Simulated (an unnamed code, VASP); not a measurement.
**One calculation of As, two programs**

```xyz
2
Lattice="1.8800 1.0854 3.3277 -1.8800 1.0854 3.3277 0.0000 -2.1708 3.3277" Properties=species:S:1:pos:R:3 pbc="T T T"
As    0.0000    0.0000    7.6820
As    0.0000    0.0000    2.3009
```

Alike in both runs: task single point; functional LDA; k mesh 10 × 10 × 10; occupations gaussian, width 0.3 eV; no spin polarisation.

|  | VASP | unnamed code |
| --- | --- | --- |
| version | VASP 6.6.1 | unnamed code |
| potentials or method | VASP PAW LDA potentials, release 64 (As), cutoff 500 eV | plane waves (420 eV) with PAW, scalar-relativistic |
| valence electrons in the cell | 10 | 30 |

The unnamed code gave:

```
pressure (GPa)                                                : 0.0
traceless stress, the component that is largest in VASP (GPa) : 0.05
```

Problem. Estimate VASP's values.

Solution. Pressure (GPa): 0.5; traceless stress, the component that is largest in VASP (GPa): -0.07.

LDA's correlation is that of Perdew and Zunger in VASP and of Perdew and Wang (1992) in the unnamed code. VASP's potentials hold 10 valence electrons a cell and the unnamed code's 30, so a difference there can come from the potentials and not from the codes.

How long it took:

|  | VASP | unnamed code |
| --- | --- | --- |
| wall time | not given | 2.4 s |
| run on | 1 core | 2 threads |
| processor | Intel Xeon 8259CL | Arm Neoverse V1 |
| launch command | `mpirun -np 1 vasp_std > vasp.out` | `dft run input.yaml --threads 2 --pin off --max-ram 5120MiB --backend cpu --events-out ev --progress --plain --runs-dir out` |

Each time is that of a single run on a shared host, so it is rough. A run may also have computed things that aren't shown. The unnamed code was a development build.
